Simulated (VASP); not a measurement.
# AlNi3 (Fm-3m) in VASP: single point with r2SCAN

Aim: the single point of AlNi3 with r2SCAN.

Program: VASP 6.6.1. These are calculated values, not measurements. Logs are shortened: lines on timing, memory, paths and dates and some standing lists are left out, and cuts for length are marked.

## Step 1: The cell of the first run

The structure is cubic, space group Fm-3m (No. 225). Conventional cell: a = 5.604 Å, b = 5.604 Å, c = 5.604 Å, α = 90.00°, β = 90.00°, γ = 90.00°. Within 3.2 Å of Al (site symmetry m-3m) lie 14 Ni at 2.43 to 2.80 Å. Within 3.2 Å of Ni (site symmetry -43m) lie 4 Al at 2.43 Å and 10 Ni at 2.43 to 2.80 Å. Within 3.2 Å of Ni (site symmetry m-3m) lie 8 Ni at 2.43 Å and 6 Al at 2.80 Å.

## Step 2: Single point, r2SCAN, collinear spin, ferromagnetic start

Contents of POSCAR:

```
AlNi3
1.0
    0.0000000000      2.8018890000      2.8018890000
    2.8018890000      0.0000000000      2.8018890000
    2.8018890000      2.8018890000      0.0000000000
Al Ni
1 3
Direct
    0.5000000000      0.5000000000      0.5000000000
    0.2500000000      0.2500000000      0.2500000000
    0.0000000000      0.0000000000      0.0000000000
    0.7500000000      0.7500000000      0.7500000000
```

Contents of INCAR.step1:

```
PREC = Accurate ; ENCUT = 520
ISMEAR = -1 ; SIGMA = 0.1
LREAL = False ; LASPH = True
NELM = 150 ; ISPIN = 2
MAGMOM = 0 1.5 1.5 1.5 ; LMAXMIX = 4
NBANDS = 28 ; GGA = PE
ALGO = Normal ; EDIFF = 1E-4
LWAVE = True ; LCHARG = False
```

Contents of INCAR.step2:

```
PREC = Accurate ; ENCUT = 520
EDIFF = 1E-6 ; ISMEAR = -1
SIGMA = 0.1 ; LREAL = False
LASPH = True ; NELM = 150
ALGO = Normal ; ISIF = 2
LWAVE = False ; LCHARG = False
ISPIN = 2 ; MAGMOM = 0 1.5 1.5 1.5
LORBIT = 11 ; LMAXMIX = 4
METAGGA = R2SCAN ; LMIXTAU = True
NBANDS = 28 ; ISTART = 1
```

Contents of KPOINTS:

```
regular mesh
0
Gamma
  7 7 7
```

Potentials or basis: VASP PAW PBE potentials, release 64 (Al, Ni).

Command:

```sh
$ cat potpaw_PBE.64/Al/POTCAR potpaw_PBE.64/Ni/POTCAR > POTCAR
$ cp INCAR.step1 INCAR
$ mpirun -np 1 vasp_std > vasp.out
$ cp INCAR.step2 INCAR
$ mpirun -np 1 vasp_std > vasp.out
```

OUTCAR:

```text
PREC = Accurate
   ENCUT = 520
   EDIFF = 1E-6
   ISMEAR = -1
   LREAL = False
   LASPH = True
   NELM = 150
   ISIF = 2
   ISPIN = 2
   LORBIT = 11
   METAGGA = R2SCAN
   ISTART = 1

 ion  position               nearest neighbor table
   1  0.500  0.500  0.500-   2 2.43   4 2.43   2 2.43   2 2.43   2 2.43   4 2.43   4 2.43   4 2.43
                             3 2.80   3 2.80   3 2.80   3 2.80   3 2.80   3 2.80
   2  0.250  0.250  0.250-   1 2.43   3 2.43   3 2.43   3 2.43   3 2.43   1 2.43   1 2.43   1 2.43
                             4 2.80   4 2.80   4 2.80   4 2.80   4 2.80   4 2.80
   3  0.000  0.000  0.000-   2 2.43   4 2.43   4 2.43   4 2.43   4 2.43   2 2.43   2 2.43   2 2.43
                             1 2.80   1 2.80   1 2.80   1 2.80   1 2.80   1 2.80
   4  0.750  0.750  0.750-   1 2.43   3 2.43   1 2.43   1 2.43   1 2.43   3 2.43   3 2.43   3 2.43
                             2 2.80   2 2.80   2 2.80   2 2.80   2 2.80   2 2.80

  LATTYP: Found a face centered cubic cell.
 ALAT       =     5.6037780000

  Lattice vectors:

 A1 = (   0.0000000000,   2.8018890000,   2.8018890000)
 A2 = (   2.8018890000,   0.0000000000,   2.8018890000)
 A3 = (   2.8018890000,   2.8018890000,   0.0000000000)

Analysis of symmetry for initial positions (statically):
=====================================================================
 Subroutine PRICEL returns:
 Original cell was already a primitive cell.

 Routine SETGRP: Setting up the symmetry group for a
 face centered cubic supercell.

 Subroutine GETGRP returns: Found 48 space group operations
 (whereof 48 operations were pure point group operations)
 out of a pool of 48 trial point group operations.

The static configuration has the point symmetry O_h .

Analysis of symmetry for dynamics (positions and initial velocities):
=====================================================================
 Subroutine PRICEL returns:
 Original cell was already a primitive cell.

 Routine SETGRP: Setting up the symmetry group for a
 face centered cubic supercell.

 Subroutine GETGRP returns: Found 48 space group operations
 (whereof 48 operations were pure point group operations)
 out of a pool of 48 trial point group operations.

The dynamic configuration has the point symmetry O_h .

Analysis of structural, dynamic, and magnetic symmetry:
=====================================================================
 Subroutine PRICEL returns:
 Original cell was already a primitive cell.

 Routine SETGRP: Setting up the symmetry group for a
 face centered cubic supercell.

 Subroutine GETGRP returns: Found 48 space group operations
 (whereof 48 operations were pure point group operations)
 out of a pool of 48 trial point group operations.
[... 129 lines left out ...]
   LEPSILON=     F    determine dielectric tensor
   LRPA    =     F    only Hartree local field effects (RPA)
 spin polarized calculation
  energy-cutoff  :      520.00
  volume of cell :       43.99
 maximum number of plane-waves:      1243
 NGX is ok and might be reduce to    30

 number of electron      33.0000016 magnetization      -0.0002940

 Free energy of the ion-electron system (eV)
  ---------------------------------------------------
  ext. energy  EPLUGINS =         0.00000000
  ---------------------------------------------------
  free energy    TOTEN  =       -44.08023748 eV

  energy without entropy =      -43.97485664  energy(sigma->0) =      -44.02754706

 E-fermi :   9.7685     XC(G=0): -13.8819

 val. band max:        9.7261246710   @ k =   0.4286   0.0000   0.0000
 cond. band min:       9.7686094270   @ k =   0.4286   0.4286   0.0000
 fundamental gap:      0.0424847559
 Fermi energy:         9.7684682930

 spin component 1

 k-point     1 :       0.0000    0.0000    0.0000
  band No.  band energies     occupation
      1      -0.8937      1.00000
      2       6.0062      1.00000
      3       6.0062      1.00000
      4       6.1305      1.00000
      5       6.1305      1.00000
      6       6.1305      1.00000
[... 609 lines left out ...]
     27      26.4459      0.00000
     28      27.4014      0.00000
 Fermi energy:         9.7684682930

 spin component 2

 k-point     1 :       0.0000    0.0000    0.0000
  band No.  band energies     occupation
      1      -0.8937      1.00000
      2       6.0061      1.00000
      3       6.0061      1.00000
      4       6.1304      1.00000
      5       6.1304      1.00000
      6       6.1304      1.00000
[... 609 lines left out ...]
     27      26.4459      0.00000
     28      27.4400      0.00000

------------------------ aborting loop because EDIFF is reached ----------------------------------------

  FORCE on cell =-STRESS in cart. coord.  units (eV):
  Direction    XX          YY          ZZ          XY          YZ          ZX
  --------------------------------------------------------------------------------------
  -------------------------------------------------------------------------------------
  Total        0.1018612      0.1018612      0.1018612      0.0000000     -0.0000000     -0.0000000
  in kB        3.7096827      3.7096827      3.7096827      0.0000000     -0.0000000     -0.0000000
  external PRESSURE =       3.7096827 kB  Pullay stress =       0.0000000 kB

 VOLUME and BASIS-vectors are now :
 -----------------------------------------------------------------------------
  energy-cutoff  :      520.00
  volume of cell :       43.99
      direct lattice vectors                 reciprocal lattice vectors
     0.000000000  2.801889000  2.801889000    -0.178451038  0.178451038  0.178451038
     2.801889000  0.000000000  2.801889000     0.178451038 -0.178451038  0.178451038
     2.801889000  2.801889000  0.000000000     0.178451038  0.178451038 -0.178451038

 POSITION                                       TOTAL-FORCE (eV/Angst)
 -----------------------------------------------------------------------------------
      2.80189      2.80189      2.80189         0.000000      0.000000     -0.000000
      1.40094      1.40094      1.40094         0.000000      0.000000      0.000000
      0.00000      0.00000      0.00000         0.000000      0.000000     -0.000000
      4.20283      4.20283      4.20283        -0.000000     -0.000000     -0.000000
 -----------------------------------------------------------------------------------
    total drift:                                0.000000     -0.000000      0.000000

  FREE ENERGIE OF THE ION-ELECTRON SYSTEM (eV)
  ---------------------------------------------------
  free  energy   TOTEN  =       -44.0802374847 eV

  energy  without entropy=      -43.9748566365  energy(sigma->0) =      -44.02754706

 total charge

# of ion       s       p       d       tot
------------------------------------------
    1        0.406   0.431   0.000   0.836
    2        0.496   0.551   8.451   9.499
    3        0.499   0.524   8.414   9.437
    4        0.496   0.551   8.451   9.499
--------------------------------------------------
tot          1.897   2.057  25.317  29.271

 magnetization (x)

# of ion       s       p       d       tot
------------------------------------------
    1        0.000   0.000   0.000   0.000
    2        0.000   0.000  -0.000  -0.000
    3       -0.000   0.000  -0.000  -0.000
    4        0.000   0.000  -0.000  -0.000
--------------------------------------------------
tot          0.000   0.000  -0.000  -0.000
```

OUTCAR.step1:

```text
PREC = Accurate
   ENCUT = 520
   ISMEAR = -1
   LREAL = False
   LASPH = True
   NELM = 150
[... 1486 lines left out ...]
      1.40094      1.40094      1.40094        -0.000000     -0.000000      0.000000
      0.00000      0.00000      0.00000         0.000000      0.000000      0.000000
      4.20283      4.20283      4.20283         0.000000      0.000000     -0.000000
 -----------------------------------------------------------------------------------
    total drift:                                0.000000     -0.000000      0.000000

  FREE ENERGIE OF THE ION-ELECTRON SYSTEM (eV)
  ---------------------------------------------------
  free  energy   TOTEN  =       -21.6976950562 eV

  energy  without entropy=      -21.5863828612  energy(sigma->0) =      -21.64203896
```

OSZICAR.step1:

```text
N       E                     dE             d eps       ncg     rms          rms(c)
DAV:   1     0.196155202773E+03    0.19616E+03   -0.14037E+04  2280   0.151E+03
DAV:   2    -0.123569583618E+02   -0.20851E+03   -0.19336E+03  2248   0.293E+02
DAV:   3    -0.246125147686E+02   -0.12256E+02   -0.11477E+02  2480   0.881E+01
DAV:   4    -0.248408756649E+02   -0.22836E+00   -0.22789E+00  2568   0.116E+01
DAV:   5    -0.248496127167E+02   -0.87371E-02   -0.87359E-02  2688   0.199E+00    0.199E+01
DAV:   6    -0.251959977063E+02   -0.34638E+00   -0.26573E+01  2612   0.929E+01    0.194E+01
DAV:   7    -0.218650102820E+02    0.33310E+01   -0.88428E+00  2692   0.628E+01    0.721E+00
DAV:   8    -0.220386001707E+02   -0.17359E+00   -0.18463E+00  2604   0.385E+01    0.718E+00
DAV:   9    -0.217071177321E+02    0.33148E+00   -0.32256E-01  3028   0.197E+01    0.161E+00
DAV:  10    -0.216998027788E+02    0.73150E-02   -0.81754E-02  3156   0.329E+00    0.664E-01
DAV:  11    -0.216975892886E+02    0.22135E-02   -0.90670E-03  3100   0.135E+00    0.241E-01
DAV:  12    -0.216976964420E+02   -0.10715E-03   -0.16235E-03  2688   0.735E-01    0.936E-02
DAV:  13    -0.216976950562E+02    0.13858E-05   -0.14002E-04  1604   0.212E-01
   1 F= -.21697695E+02 E0= -.21642039E+02  d E =-.111312E+00  mag=    -0.0007
```

Run time: 1.9 min. Hardware: 1 thread of Intel Xeon 6975P-C (Granite Rapids), shared host; peak memory 0.21 GiB.

Results:

- Free energy: -44.0802 eV
- Pressure: 0.4 GPa
- Net moment: 0.00 μB per cell
- Valence electrons inside the program's atomic spheres: Al 0.84; Ni 9.50, 9.44 (each value once)

Caveat: the moments typed at the start vanished in this run; the PAW data sets were made with another functional, which shifts forces and pressure a little.
